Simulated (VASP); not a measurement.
**Cl: relaxation of the atoms with PBE**

Cl:

```
Cl
1.0
     8.43433    0.00000    0.00000
     0.00000    8.43433    0.00000
     0.00000    0.00000    8.43433
Cl
16
Direct
  0.41036 0.87846 0.86823
  0.36509 0.91550 0.63659
  0.09178 0.35227 0.96086
  0.12768 0.23194 0.16411
  0.76239 0.93488 0.24963
  0.75226 0.77991 0.06808
  0.42776 0.42236 0.27388
  0.59784 0.44040 0.44069
  0.95458 0.37640 0.47063
  0.10062 0.55627 0.41233
  0.92620 0.92862 0.78938
  0.03723 0.72345 0.73778
  0.48837 0.25333 0.80141
  0.44110 0.48355 0.84435
  0.78528 0.19841 0.85976
  0.77668 0.16994 0.62270
```

```
Program                : VASP 6.6.1
Task                   : relaxation of the atoms
Functional             : PBE
Potentials or basis    : VASP PAW PBE potentials, release 64 (Cl)
Cutoff                 : 520 eV
k mesh                 : 1 × 1 × 1
Occupations            : fermi-dirac, width 0.02 eV
Spin                   : no spin polarisation
Dipole correction      : no
Further INCAR settings : LREAL = Auto; ALGO = Normal; EDIFF = 1e-07; IBRION = 2; EDIFFG = -0.3; NSW = 35
```

- Energy gained by relaxing: 151.5 meV/atom
- Ionic steps: 31
- Pressure after relaxing: 0.5 GPa
- Largest force after relaxing: 0.293 eV/Å

Forces in eV/Å, atoms in the order of the input:
```
Cl  -0.054 -0.041 -0.151
Cl   0.019  0.053  0.091
Cl   0.008  0.091 -0.128
Cl   0.014 -0.228  0.127
Cl  -0.013 -0.114 -0.120
Cl  -0.003  0.207  0.063
Cl   0.164  0.121  0.191
Cl  -0.219 -0.176 -0.082
Cl  -0.088 -0.163  0.102
Cl   0.106  0.219 -0.011
Cl   0.003  0.200  0.188
Cl  -0.037 -0.127 -0.051
Cl  -0.009 -0.056 -0.052
Cl   0.062  0.065  0.050
Cl   0.066 -0.002 -0.170
Cl  -0.018 -0.050 -0.046
```

Stress tensor (GPa, compression positive):
```
 0.79 -0.03 -0.11
-0.03  0.08 -0.15
-0.11 -0.15  0.52
```

The path:
| step | energy change (eV) | largest force (eV/Å) | pressure (GPa) |
| --- | --- | --- | --- |
| 1 | 0.0000 | 2.8117 | 2.17 |
| 2 | -0.5370 | 1.5333 | 2.80 |
| 3 | -0.6219 | 1.7791 | 3.30 |
| 4 | -0.9726 | 1.1446 | 2.59 |
| 5 | -1.2790 | 1.1007 | 1.20 |
| 6 | -1.4216 | 0.8259 | 1.18 |
| 7 | -1.6050 | 0.9241 | 1.13 |
| 8 | -1.7243 | 0.8449 | 1.31 |
| 9 | -1.7384 | 0.8377 | 1.43 |
| 10 | -1.8273 | 0.7268 | 1.30 |
| 11 | -2.0174 | 0.6231 | 0.88 |
| 12 | -1.9521 | 1.6896 | 0.07 |
| 13 | -2.0731 | 0.9980 | 0.57 |
| 14 | -2.1404 | 0.3189 | 0.73 |
| 15 | -2.1404 | 0.3201 | 0.73 |
| 16 | -2.1638 | 0.4333 | 0.79 |
| 17 | -2.1720 | 0.7471 | 0.86 |
| 18 | -2.1854 | 0.6530 | 0.83 |
| 19 | -2.2199 | 0.4361 | 0.75 |
| 20 | -2.2641 | 0.5679 | 0.58 |
| 21 | -2.2556 | 0.9134 | 0.23 |
| 22 | -2.2763 | 0.6716 | 0.43 |
| 23 | -2.3000 | 0.5592 | 0.39 |
| 24 | -2.3458 | 0.5802 | 0.28 |
| 25 | -2.3278 | 0.9837 | 0.07 |
| 26 | -2.3558 | 0.6256 | 0.20 |
| 27 | -2.3758 | 0.4359 | 0.31 |
| 28 | -2.3943 | 0.3228 | 0.58 |
| 29 | -2.4047 | 0.3019 | 0.56 |
| 30 | -2.4132 | 0.3666 | 0.51 |
| 31 | -2.4237 | 0.2926 | 0.46 |

Final structure:
```xyz
16
Lattice="8.4343 0.0000 0.0000 0.0000 8.4343 0.0000 0.0000 0.0000 8.4343" Properties=species:S:1:pos:R:3 pbc="T T T"
Cl    3.7636    7.5170    6.9533
Cl    3.1963    7.4565    5.0332
Cl    0.5279    3.5220    0.1827
Cl    0.8491    1.7055    0.9881
Cl    6.5212    7.9097    2.1290
Cl    5.9396    6.2945    1.0906
Cl    4.0553    3.4420    1.8460
Cl    4.7263    4.2063    3.5783
Cl    0.0782    3.3804    4.1339
Cl    0.7682    5.0034    3.2350
Cl    0.0051    7.4596    7.0280
Cl    0.1698    5.4916    6.7247
Cl    3.4928    2.3445    7.0094
Cl    3.7923    4.3530    6.9464
Cl    6.8180    1.7267    7.0533
Cl    6.2838    1.1078    5.2330
```

Levels at points of the mesh, in eV from the Fermi level:
| k point | band 52 | band 53 | band 54 | band 55 | band 56 | band 57 | band 58 | band 59 | band 60 | band 61 |
| --- | --- | --- | --- | --- | --- | --- | --- | --- | --- | --- |
| (0.00, 0.00, 0.00) | -0.73 | -0.68 | -0.65 | -0.59 | -0.49 | 1.77 | 1.85 | 2.05 | 2.28 | 2.37 |

Wall time 41 min on 1 thread of Intel Xeon 8259CL (shared host), peak memory 0.59 GiB.

Caveat: the k points lie up to 0.74 Å⁻¹ apart; the relaxation stopped at a loose force limit of 0.3 eV/Å, so its end isn't a converged minimum.
